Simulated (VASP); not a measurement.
# GdN: relaxation of cell and atoms with PBE

Crystal: GdN.

```xyz
4
Lattice="3.9467 0.0000 0.0000 -1.9733 3.4179 0.0000 0.0000 0.0000 4.7297" Properties=species:S:1:pos:R:3 pbc="T T T"
Gd    1.9733    1.1393    3.5473
Gd    0.0000    2.2786    1.1824
N     1.9733    1.1393    1.1824
N     0.0000    2.2786    3.5473
```

The cell was generated, and may not be a known phase.

| Quantity | Value |
| --- | --- |
| Program | VASP 6.6.1 |
| Task | relaxation of cell and atoms |
| Functional | PBE |
| Potentials or basis | VASP PAW PBE potentials, release 64 (Gd, N) |
| Cutoff | 600 eV |
| k mesh | 6 × 6 × 4 |
| Occupations | gaussian, width 0.1 eV |
| Spin | collinear spin, antiferromagnetic start |
| Starting moments | [7.0, -7.0, 0.0, 0.0] μB |
| Dipole correction | no |
| Further INCAR settings | ALGO = Normal; EDIFF = 1e-06; IBRION = 2; EDIFFG = -0.04; NSW = 90; ISIF = 3 |

- Relaxed volume: 18.14 Å³/atom
- Relaxed cell: a = 4.086 Å, b = 4.086 Å, c = 5.020 Å, α = 90.00°, β = 90.00°, γ = 120.00°
- Space group after relaxing (to 0.1 Å): P6_3/mmc (No. 194)
- Energy gained by relaxing: 130.0 meV/atom
- Ionic steps: 8
- Pressure after relaxing: -0.3 GPa
- Band gap on the k mesh: 0.76 eV (least direct gap 0.83 eV)
- Net moment: 0.00 μB per cell
- Site moments: Gd +6.77, -6.77; N +0.02, -0.02 μB
- Valence electrons inside the program's atomic spheres: Gd 15.24; N 3.65

Stress tensor (GPa, compression positive):
```
-0.24  0.00  0.00
 0.00 -0.24  0.00
 0.00  0.00 -0.31
```

Step by step:
```tsv
step	energy change (eV)	largest force (eV/Å)	pressure (GPa)	volume (Å³)
1	0.0000	0.0000	20.49	63.80
2	0.0778	0.0000	-13.78	84.50
3	-0.5192	0.0000	-0.61	72.79
4	-0.5196	0.0000	-0.08	72.53
5	-0.5195	0.0000	0.19	72.35
6	-0.5201	0.0000	0.26	72.28
7	-0.5201	0.0000	0.27	72.25
8	-0.5201	0.0000	-0.26	72.56
```

Final structure:
```xyz
4
Lattice="4.0855 0.0000 0.0000 -2.0428 3.5382 0.0000 0.0000 0.0000 5.0195" Properties=species:S:1:pos:R:3 pbc="T T T"
Gd    2.0428    1.1794    3.7646
Gd    0.0000    2.3588    1.2549
N     2.0428    1.1794    1.2549
N     0.0000    2.3588    3.7646
```

Levels at points of the mesh, in eV from the valence-band top:
Spin up:
| k point | band 21 | band 22 | band 23 | band 24 | band 25 | band 26 |
| --- | --- | --- | --- | --- | --- | --- |
| (0.00, 0.00, 0.00) | -1.70 | -0.75 | 0.00 | 1.52 | 2.14 | 2.14 |
| (0.50, 0.00, 0.00) | -0.84 | -0.66 | -0.46 | 1.98 | 2.02 | 2.13 |
| (0.00, 0.00, 0.50) | -2.11 | -2.11 | -1.92 | 2.06 | 2.33 | 2.33 |
| (0.50, 0.00, 0.50) | -1.58 | -0.93 | -0.78 | 2.26 | 2.26 | 2.28 |
Spin down:
```csv
k point,band 20,band 21,band 22,band 23,band 24,band 25,band 26,band 27
"(0.00, 0.00, 0.00)",-1.70,-1.70,-0.75,0.00,1.52,2.14,2.14,2.47
"(0.50, 0.00, 0.00)",-1.01,-0.84,-0.66,-0.46,1.98,2.02,2.13,2.44
"(0.00, 0.00, 0.50)",-2.22,-2.11,-2.11,-1.92,2.06,2.33,2.33,2.35
"(0.50, 0.00, 0.50)",-1.68,-1.58,-0.93,-0.78,2.26,2.26,2.28,2.36
```

It took 17 min on 1 thread of Intel(R) Xeon(R) 6975P-C (Granite Rapids), with other jobs on the host, peak memory 0.3 GiB.

Caveat: the antiferromagnetic order is the one typed at the start, and another may lie lower; spin-orbit coupling is left out, which moves the levels of the heavy elements; semilocal functionals describe open f shells poorly, which spoils levels, moments and volumes. The state reached can hang on the start; a lower one may exist.
